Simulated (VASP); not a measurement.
# AlP (F-43m) in VASP: notebook

The runs below take AlP through single point, with PBE.

Program: VASP 6.6.1. These are calculated values, not measurements. Logs are shortened: lines on timing, memory, paths and dates and some standing lists are left out, and cuts for length are marked.

## Step 1: The cell of the first run

Symmetry: F-43m, No. 216, cubic system. Conventional cell: a = 5.496 Å, b = 5.496 Å, c = 5.496 Å, α = 90.00°, β = 90.00°, γ = 90.00°. Al (site symmetry -43m) has 4 P at 2.38 Å within 3.1 Å. Within 3.1 Å of P (site symmetry -43m) lie 4 Al at 2.38 Å.

## Step 2: Single point, PBE (20.75 Å³/atom)

The input, INCAR:

```
PREC     = Accurate       # precision mode
ENCUT    = 500            # plane-wave cutoff, eV
EDIFF    = 1E-6           # SCF threshold, eV
ISMEAR   = -1             # smearing method
SIGMA    = 0.03           # smearing width, eV
LREAL    = F              # projectors in reciprocal space
LASPH    = T              # aspherical terms in the spheres
NELM     = 120            # most SCF steps
ALGO     = Normal         # electronic algorithm
ISIF     = 2              # what is computed and relaxed
LWAVE    = F              # write WAVECAR
LCHARG   = F              # write CHGCAR
GGA      = PE             # functional
NBANDS   = 11             # bands
GGA_COMPAT= F
```

The input, KPOINTS:

```
regular mesh
0
Gamma
  12 12 12
```

The input, POSCAR:

```
AlP
1.0
    0.0000000000      2.7480258149      2.7480258149
    2.7480258149      0.0000000000      2.7480258149
    2.7480258149      2.7480258149      0.0000000000
Al P
1 1
Direct
    0.0000000000      0.0000000000      0.0000000000
    0.7500000000      0.7500000000      0.7500000000
```

Potentials or basis: VASP PAW PBE potentials, release 64 (Al, P).

Started as:

```
$ cat potpaw_PBE.64/Al/POTCAR potpaw_PBE.64/P/POTCAR > POTCAR
$ mpirun -np 1 vasp_std > vasp.out
```

OUTCAR:

```text
PREC = Accurate
   ENCUT = 500
   EDIFF = 1E-6
   ISMEAR = -1
   LREAL = F
   LASPH = T
   NELM = 120
   ISIF = 2
   GGA = PE

 ion  position               nearest neighbor table
   1  0.000  0.000  0.000-   2 2.38   2 2.38   2 2.38   2 2.38
   2  0.750  0.750  0.750-   1 2.38   1 2.38   1 2.38   1 2.38

  LATTYP: Found a face centered cubic cell.
 ALAT       =     5.4960516298

  Lattice vectors:

 A1 = (   0.0000000000,   2.7480258149,   2.7480258149)
 A2 = (   2.7480258149,   0.0000000000,   2.7480258149)
 A3 = (   2.7480258149,   2.7480258149,   0.0000000000)

Analysis of symmetry for initial positions (statically):
=====================================================================
 Subroutine PRICEL returns:
 Original cell was already a primitive cell.

 Routine SETGRP: Setting up the symmetry group for a
 face centered cubic supercell.

 Subroutine GETGRP returns: Found 24 space group operations
 (whereof 24 operations were pure point group operations)
 out of a pool of 48 trial point group operations.

The static configuration has the point symmetry T_d .

Analysis of symmetry for dynamics (positions and initial velocities):
=====================================================================
 Subroutine PRICEL returns:
 Original cell was already a primitive cell.

 Routine SETGRP: Setting up the symmetry group for a
 face centered cubic supercell.

 Subroutine GETGRP returns: Found 24 space group operations
 (whereof 24 operations were pure point group operations)
 out of a pool of 48 trial point group operations.

The dynamic configuration has the point symmetry T_d .

 Subroutine INISYM returns: Found 24 space group operations
 (whereof 24 operations are pure point group operations),
 and found     1 'primitive' translations

----------------------------------------------------------------------------------------

                                     Primitive cell

  volume of cell :      41.5042

  direct lattice vectors                    reciprocal lattice vectors
     0.000000000  2.748025815  2.748025815    -0.181948800  0.181948800  0.181948800
     2.748025815  0.000000000  2.748025815     0.181948800 -0.181948800  0.181948800
     2.748025815  2.748025815  0.000000000     0.181948800  0.181948800 -0.181948800

  length of vectors
     3.886295377  3.886295377  3.886295377     0.315144566  0.315144566  0.315144566

  position of ions in fractional coordinates (direct lattice)
     0.000000000  0.000000000  0.000000000
     0.750000000  0.750000000  0.750000000

  ion indices of the primitive-cell ions
   primitive index   ion index
                 1           1
                 2           2

----------------------------------------------------------------------------------------

 KPOINTS: regular mesh

Automatic generation of k-mesh.
 Grid dimensions read from file:
 generate k-points for:   12   12   12

 Generating k-lattice:

  Cartesian coordinates                     Fractional coordinates (reciprocal lattice)
    -0.015162400  0.015162400  0.015162400     0.083333333  0.000000000  0.000000000
     0.015162400 -0.015162400  0.015162400     0.000000000  0.083333333  0.000000000
     0.015162400  0.015162400 -0.015162400     0.000000000  0.000000000  0.083333333

  Length of vectors
     0.026262047  0.026262047  0.026262047

  Shift w.r.t. Gamma in fractional coordinates (k-lattice)
     0.000000000  0.000000000  0.000000000

 Subroutine IBZKPT returns following result:
 ===========================================

 Found     72 irreducible k-points:

 Following reciprocal coordinates:
            Coordinates               Weight
  0.000000  0.000000  0.000000      1.000000
  0.083333  0.000000  0.000000      8.000000
  0.166667  0.000000  0.000000      8.000000
  0.250000  0.000000  0.000000      8.000000
  0.333333  0.000000  0.000000      8.000000
  0.416667  0.000000  0.000000      8.000000
[... 16 lines left out ...]
  0.500000  0.166667  0.000000     24.000000
 -0.416667  0.166667  0.000000     24.000000
 [... further k-points ...]
   k-points           NKPTS =     72   k-points in BZ     NKDIM =     72   number of bands    NBANDS=     11
   number of dos      NEDOS =    301   number of ions     NIONS =      2
   total plane-waves  NPLWV =  21952
   dimension x,y,z NGX =    28 NGY =   28 NGZ =   28
   dimension x,y,z NGXF=    56 NGYF=   56 NGZF=   56
   ions per type =               1   1
   NGX,Y,Z   is equivalent  to a cutoff of  11.98, 11.98, 11.98 a.u.
   NGXF,Y,Z  is equivalent  to a cutoff of  23.96, 23.96, 23.96 a.u.
 SYSTEM =  unknown system
   PREC   = accura    normal or accurate (medium, high low for compatibility)
   ISTART =      0    job   : 0-new  1-cont  2-samecut
   ICHARG =      2    charge: 1-file 2-atom 10-const
   ISPIN  =      1    spin polarized calculation?
   LNONCOLLINEAR =      F non collinear calculations
   LSORBIT =      F    spin-orbit coupling
   LASPH  =      T    aspherical Exc in radial PAW
   ENCUT  =  500.0 eV  36.75 Ry    6.06 a.u.   7.09  7.09  7.09*2*pi/ulx,y,z
   NELM   =    120;   NELMIN=  2; NELMDL= -5     # of ELM steps
   EDIFF  = 0.1E-05   stopping-criterion for ELM
   LREAL  =      F    real-space projection
   EDIFFG = 0.1E-04   stopping-criterion for IOM
   NSW    =      0    number of steps for IOM
   IBRION =     -1    ionic relax: 0-MD 1-quasi-New 2-CG
   NFREE  =      0    steps in history (QN), initial steepest desc. (CG)
   ISIF   =      2    stress and relaxation
   ISYM   =      2    0-nonsym 1-usesym 2-fastsym
   POTIM  = 0.5000    time-step for ionic-motion
   TEBEG  =    0.0;   TEEND  =   0.0 temperature during run
   PSTRESS=    0.0 pullay stress
   NELECT =       8.0000    total number of electrons
   NUPDOWN=      -1.0000    fix difference up-down
   EMIN   =  10.00;   EMAX   =-10.00  energy-range for DOS
   EFERMI =   0.00;   METHOD = LEGACY
   ISMEAR =    -1;   SIGMA  =   0.03  broadening in eV -4-tet -1-fermi 0-gaus
   EFERMI_NEDOS =   21; number of points for ismear=-14 and -15
   IALGO  =     38    algorithm
   IMIX   =      4    mixing-type and parameters
     AMIX     =   0.40;   BMIX     =  1.00
     AMIX_MAG =   1.60;   BMIX_MAG =  1.00
  volume/ion in A,a.u.               =      20.75       140.04
  Fermi-wavevector in a.u.,A,eV,Ry     =   0.945672  1.787062 12.167638  0.894296
  Thomas-Fermi vector in A             =   2.073596
   LORBIT       =      0    0 simple, 1 ext, 2 COOP (PROOUT), +10 PAW based schemes
   GGA     = PE    functional components
   LHFCALC =     F    Hartree Fock is set to
   AEXX    =    0.0000 exact exchange contribution
   IVDW    =     0    specifies the selected vdW correction
   LEPSILON=     F    determine dielectric tensor
   LRPA    =     F    only Hartree local field effects (RPA)
 non-spin polarized calculation
  energy-cutoff  :      500.00
  volume of cell :       41.50
 maximum number of plane-waves:      1067
   NGX = 15   NGY = 15   NGZ = 15

 number of electron       8.0000001 magnetization

 Free energy of the ion-electron system (eV)
  ---------------------------------------------------
  ext. energy  EPLUGINS =         0.00000000
  ---------------------------------------------------
  free energy    TOTEN  =       -10.37738233 eV

  energy without entropy =      -10.37738233  energy(sigma->0) =      -10.37738233

 E-fermi :   5.0053     XC(G=0):  -9.1327

 val. band max:        4.4003517479   @ k =   0.0000   0.0000   0.0000
 cond. band min:       6.0187930049   @ k =   0.5000   0.5000   0.0000
 fundamental gap:      1.6184412570
 Fermi energy:         5.0053205403

 k-point     1 :       0.0000    0.0000    0.0000
  band No.  band energies     occupation
      1      -6.9927      2.00000
      2       4.4004      2.00000
      3       4.4004      2.00000
      4       4.4004      2.00000
      5       7.5379      0.00000
      6       8.9348      0.00000
      7       8.9348      0.00000
      8       8.9348      0.00000
      9      13.2131      0.00000
     10      13.2131      0.00000
     11      14.5547      0.00000

 k-point     2 :       0.0833    0.0000    0.0000
  band No.  band energies     occupation
      1      -6.9173      2.00000
      2       3.7703      2.00000
      3       4.3315      2.00000
      4       4.3315      2.00000
      5       7.8991      0.00000
      6       9.0669      0.00000
      7       9.0706      0.00000
      8       9.0706      0.00000
      9      12.9439      0.00000
     10      12.9439      0.00000
     11      14.9141      0.00000

 k-point     3 :       0.1667    0.0000    0.0000
  band No.  band energies     occupation
      1      -6.6966      2.00000
      2       2.5441      2.00000
      3       4.1624      2.00000
      4       4.1624      2.00000
      5       7.9325      0.00000
      6       9.3625      0.00000
      7       9.3625      0.00000
      8       9.9583      0.00000
      9      12.5821      0.00000
     10      12.5821      0.00000
     11      15.1726      0.00000

 k-point     4 :       0.2500    0.0000    0.0000
  band No.  band energies     occupation
      1      -6.3510      2.00000
      2       1.2626      2.00000
      3       3.9654      2.00000
      4       3.9654      2.00000
      5       7.6488      0.00000
      6       9.5222      0.00000
      7       9.5222      0.00000
      8      11.2104      0.00000
      9      12.7045      0.00000
     10      12.7045      0.00000
     11      14.6992      0.00000

 k-point     5 :       0.3333    0.0000    0.0000
  band No.  band energies     occupation
      1      -5.9284      2.00000
      2       0.1225      2.00000
      3       3.7966      2.00000
      4       3.7966      2.00000
      5       7.3789      0.00000
      6       9.4318      0.00000
      7       9.4318      0.00000
      8      12.2294      0.00000
      9      13.4877      0.00000
     10      13.4877      0.00000
     11      14.6264      0.00000
[... 211 lines left out ...]
 k-point    21 :       0.3333    0.1667    0.0000
  band No.  band energies     occupation
      1      -5.9732      2.00000
      2       0.8324      2.00000
      3       3.0884      2.00000
      4       3.2510      2.00000
      5       7.7840      0.00000
      6       9.2986      0.00000
      7      10.1419      0.00000
      8      10.7708      0.00000
      9      13.4737      0.00000
     10      14.5202      0.00000
     11      16.2081      0.00000

 k-point    22 :       0.4167    0.1667    0.0000
  band No.  band energies     occupation
      1      -5.5649      2.00000
      2      -0.0880      2.00000
      3       2.7293      2.00000
      4       3.1830      2.00000
      5       7.7005      0.00000
      6       9.5300      0.00000
      7      10.5714      0.00000
      8      10.5895      0.00000
      9      14.4990      0.00000
     10      15.5787      0.00000
     11      16.2672      0.00000

 k-point    23 :       0.5000    0.1667    0.0000
  band No.  band energies     occupation
      1      -5.2448      2.00000
      2      -0.6977      2.00000
      3       2.4339      2.00000
      4       3.2244      2.00000
      5       7.6994      0.00000
      6       9.4348      0.00000
      7      10.3106      0.00000
      8      11.7369      0.00000
      9      14.5623      0.00000
     10      15.8481      0.00000
     11      17.0143      0.00000

 k-point    24 :      -0.4167    0.1667    0.0000
  band No.  band energies     occupation
      1      -5.1937      2.00000
      2      -0.7843      2.00000
      3       2.2514      2.00000
      4       3.3677      2.00000
      5       7.8362      0.00000
      6       9.4019      0.00000
      7      10.1196      0.00000
      8      12.6201      0.00000
      9      14.2818      0.00000
     10      14.4259      0.00000
     11      16.4687      0.00000

 [... further k-points ...]

------------------------ aborting loop because EDIFF is reached ----------------------------------------

  FORCE on cell =-STRESS in cart. coord.  units (eV):
  Direction    XX          YY          ZZ          XY          YZ          ZX
  --------------------------------------------------------------------------------------
  -------------------------------------------------------------------------------------
  Total        0.1140566      0.1140566      0.1140566      0.0000000      0.0000000      0.0000000
  in kB        4.4028974      4.4028974      4.4028974      0.0000000      0.0000000      0.0000000
  external PRESSURE =       4.4028974 kB  Pullay stress =       0.0000000 kB

 VOLUME and BASIS-vectors are now :
 -----------------------------------------------------------------------------
  energy-cutoff  :      500.00
  volume of cell :       41.50
      direct lattice vectors                 reciprocal lattice vectors
     0.000000000  2.748025815  2.748025815    -0.181948800  0.181948800  0.181948800
     2.748025815  0.000000000  2.748025815     0.181948800 -0.181948800  0.181948800
     2.748025815  2.748025815  0.000000000     0.181948800  0.181948800 -0.181948800

 POSITION                                       TOTAL-FORCE (eV/Angst)
 -----------------------------------------------------------------------------------
      0.00000      0.00000      0.00000        -0.000000     -0.000000     -0.000000
      4.12204      4.12204      4.12204         0.000000      0.000000      0.000000
 -----------------------------------------------------------------------------------
    total drift:                                0.000000      0.000000     -0.000000

  FREE ENERGIE OF THE ION-ELECTRON SYSTEM (eV)
  ---------------------------------------------------
  free  energy   TOTEN  =       -10.3773823296 eV

  energy  without entropy=      -10.3773823295  energy(sigma->0) =      -10.37738233
```

Wall time 41 s (1 thread of Intel Xeon 8259CL, shared host); peak memory 0.17 GiB.

Results:

| Item | Value |
| --- | --- |
| Free energy | -10.3774 eV |
| Pressure | 0.4 GPa |
| Band gap on the k mesh | 1.62 eV (least direct gap 3.14 eV) |

A k mesh can miss the band edges.

## Step 3: Single point, PBE (21.26 Å³/atom)

This run uses another cell than the first one, of 21.26 Å³/atom.

The input, INCAR:

```
  PREC = Accurate
  ENCUT = 500
  EDIFF = 1E-6
  ISMEAR = -1
  SIGMA = 0.03
  LREAL = F
  LASPH = T
  NELM = 120
  ALGO = Normal
  ISIF = 2
  LWAVE = F
  LCHARG = T
  GGA = PE
  LELF = T
  LVHAR = T
  NBANDS = 11
  GGA_COMPAT = F
```

KPOINTS is that of step 2.

The input, POSCAR:

```
AlP
1.0
    0.0000000000      2.7701882705      2.7701882705
    2.7701882705      0.0000000000      2.7701882705
    2.7701882705      2.7701882705      0.0000000000
Al P
1 1
Direct
    0.0000000000      0.0000000000      0.0000000000
    0.7500000000      0.7500000000      0.7500000000
```

Potentials or basis: VASP PAW PBE potentials, release 64 (Al, P).

Started as:

```
$ cat potpaw_PBE.64/Al/POTCAR potpaw_PBE.64/P/POTCAR > POTCAR
$ mpirun -np 1 vasp_std > vasp.out
```

Run time: 53 s. Hardware: 1 thread of Intel Xeon 8259CL, shared host; peak memory 0.18 GiB.

Results (log left out):

| Item | Value |
| --- | --- |
| Free energy | -10.3740 eV |
| Pressure | -1.5 GPa |
| Band gap on the k mesh | 1.66 eV (least direct gap 2.93 eV) |

Levels at points of the mesh, in eV from the valence-band top:
```csv
k point,band 1,band 2,band 3,band 4,band 5,band 6,band 7,band 8
"(0.00, 0.00, 0.00)",-11.26,0.00,0.00,0.00,2.93,4.50,4.50,4.50
"(0.50, 0.00, 0.00)",-9.69,-5.34,-0.74,-0.74,2.65,4.81,4.81,8.15
"(0.50, 0.50, 0.00)",-9.07,-5.16,-2.01,-2.01,1.66,2.48,10.70,10.70
```

A k mesh can miss the band edges.
